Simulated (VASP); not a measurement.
A run of VASP 6.6.1:

Contents of POSCAR:

```
NbN
1.0
    0.0000000000      2.2001248400      2.2001248400
    2.2001248400      0.0000000000      2.2001248400
    2.2001248400      2.2001248400      0.0000000000
Nb N
1 1
Direct
    0.5000000000      0.5000000000      0.5000000000
    0.0000000000      0.0000000000      0.0000000000
```

INCAR.step1

```
PREC     = Accurate       # precision mode
ENCUT    = 660            # plane-wave cutoff, eV
ISMEAR   = -1             # smearing method
SIGMA    = 0.1            # smearing width, eV
LREAL    = False          # projectors in reciprocal space
LASPH    = True           # aspherical terms in the spheres
NELM     = 120            # most SCF steps
NBANDS   = 16             # bands
GGA      = PE             # functional
ALGO     = Normal         # electronic algorithm
EDIFF    = 1E-5           # SCF threshold, eV
LWAVE    = True           # write WAVECAR
LCHARG   = False          # write CHGCAR
GGA_COMPAT= False
```

INCAR.step2

```
PREC     = Accurate       # precision mode
ENCUT    = 660            # plane-wave cutoff, eV
EDIFF    = 1E-6           # SCF threshold, eV
ISMEAR   = -1             # smearing method
SIGMA    = 0.1            # smearing width, eV
LREAL    = False          # projectors in reciprocal space
LASPH    = True           # aspherical terms in the spheres
NELM     = 120            # most SCF steps
ALGO     = Normal         # electronic algorithm
ISIF     = 2              # what is computed and relaxed
LWAVE    = False          # write WAVECAR
LCHARG   = False          # write CHGCAR
METAGGA  = R2SCAN         # meta-GGA
LMIXTAU  = True         
NBANDS   = 16             # bands
ISTART   = 1            
GGA_COMPAT= False
```

The input KPOINTS:

```
regular mesh
0
Gamma
  13 13 13
```

Potentials or basis: VASP PAW PBE potentials, release 64 (Nb_sv, N).

Command:

```bash
$ cat potpaw_PBE.64/Nb_sv/POTCAR potpaw_PBE.64/N/POTCAR > POTCAR
$ cp INCAR.step1 INCAR
$ mpirun -np 1 vasp_std > vasp.out
$ cp INCAR.step2 INCAR
$ mpirun -np 1 vasp_std > vasp.out
```

Hardware: 1 thread of AMD EPYC 7R13 Processor (Zen 3), on a shared host.

Task: Estimate the wall time of this run.

Result: Wall time 2.9 min on 1 thread of AMD EPYC 7R13 Processor (Zen 3), on a shared host, peak memory 0.17 GiB. Counts: k points 84.
